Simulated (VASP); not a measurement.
**NbGa2N2: relaxation of cell and atoms with PBE**

NbGa2N2:

```
CELL_PARAMETERS angstrom
4.17776 0.00000 0.00000
0.00000 4.17776 0.00000
0.00000 0.00000 4.13544
ATOMIC_POSITIONS crystal
Nb 0.50000 0.50000 0.00000
Ga 0.50000 0.50000 0.50000
Ga 0.00000 0.00000 0.00000
N 0.00000 0.50000 0.00000
N 0.50000 0.00000 0.00000
```

The cell was generated, and may not be a known phase.

```
Program                : VASP 6.6.1
Task                   : relaxation of cell and atoms
Functional             : PBE
Potentials or basis    : VASP PAW PBE potentials, release 64 (Nb_sv, Ga_d, N_h)
Cutoff                 : 1330 eV
k mesh                 : 4 × 4 × 4
Occupations            : gaussian, width 0.1 eV
Spin                   : no spin polarisation
Dipole correction      : no
Further INCAR settings : ALGO = Normal; EDIFF = 1e-07; IBRION = 2; EDIFFG = -0.04; NSW = 90; ISIF = 3
```

* Relaxed volume: 19.28 Å³/atom
* Relaxed cell: a = 4.180 Å, b = 4.180 Å, c = 5.517 Å, α = 90.00°, β = 90.00°, γ = 90.00°
* Space group after relaxing (to 0.1 Å): P4/mmm (No. 123)
* Energy gained by relaxing: 926.2 meV/atom
* Ionic steps: 10
* Pressure after relaxing: 0.1 GPa
* Band gap on the k mesh: zero (an odd number of electrons rules out a gap without spin polarisation)

Step by step:
```csv
step,energy change (eV),largest force (eV/Å),pressure (GPa),volume (Å³)
1,0.0000,0.0000,35.67,72.18
2,-4.3731,0.0000,-7.26,107.50
3,-4.5204,0.0000,-1.57,95.33
4,-4.5485,0.0000,-4.16,99.75
5,-4.5521,0.0000,-3.75,98.89
6,-4.5923,0.0000,3.70,93.37
7,-4.6285,0.0000,0.38,95.57
8,-4.6285,0.0000,0.48,95.51
9,-4.6306,0.0000,0.21,95.98
10,-4.6311,0.0000,0.06,96.39
```

Final structure:
```
CELL_PARAMETERS angstrom
4.17983 0.00000 0.00000
0.00000 4.17983 0.00000
0.00000 0.00000 5.51721
ATOMIC_POSITIONS crystal
Nb 0.50000 0.50000 0.00000
Ga 0.50000 0.50000 0.50000
Ga 0.00000 0.00000 0.00000
N 0.00000 0.50000 0.00000
N 0.50000 0.00000 0.00000
```

Levels at points of the mesh, in eV from the Fermi level:
| k point | band 21 | band 22 | band 23 | band 24 | band 25 | band 26 | band 27 | band 28 |
| --- | --- | --- | --- | --- | --- | --- | --- | --- |
| (0.00, 0.00, 0.00) | -2.02 | -1.83 | -1.83 | -1.66 | -0.21 | 0.10 | 0.10 | 2.09 |
| (0.50, 0.00, 0.00) | -4.43 | -3.00 | -2.31 | -0.51 | 0.22 | 1.89 | 2.41 | 2.59 |
| (0.50, 0.50, 0.00) | -3.91 | -3.91 | -1.50 | 0.25 | 0.25 | 1.23 | 1.26 | 1.87 |
| (0.00, 0.00, 0.50) | -2.62 | -2.08 | -1.81 | -1.81 | -1.17 | -0.43 | -0.43 | -0.20 |
| (0.50, 0.00, 0.50) | -4.86 | -2.28 | -2.06 | -2.00 | -0.24 | 0.47 | 2.41 | 2.53 |
| (0.50, 0.50, 0.50) | -4.24 | -4.24 | -1.77 | -1.50 | 0.33 | 1.45 | 1.45 | 2.14 |

Run time: 12 min on 1 thread of Intel(R) Xeon(R) 6975P-C (Granite Rapids), with other jobs on the host, peak memory 0.49 GiB.

Caveat: the k points lie up to 0.38 Å⁻¹ apart in the final cell, too coarse for converged energies and pressures of a metal; the volume moved by over 15 % at a fixed basis, so the end points are rough.
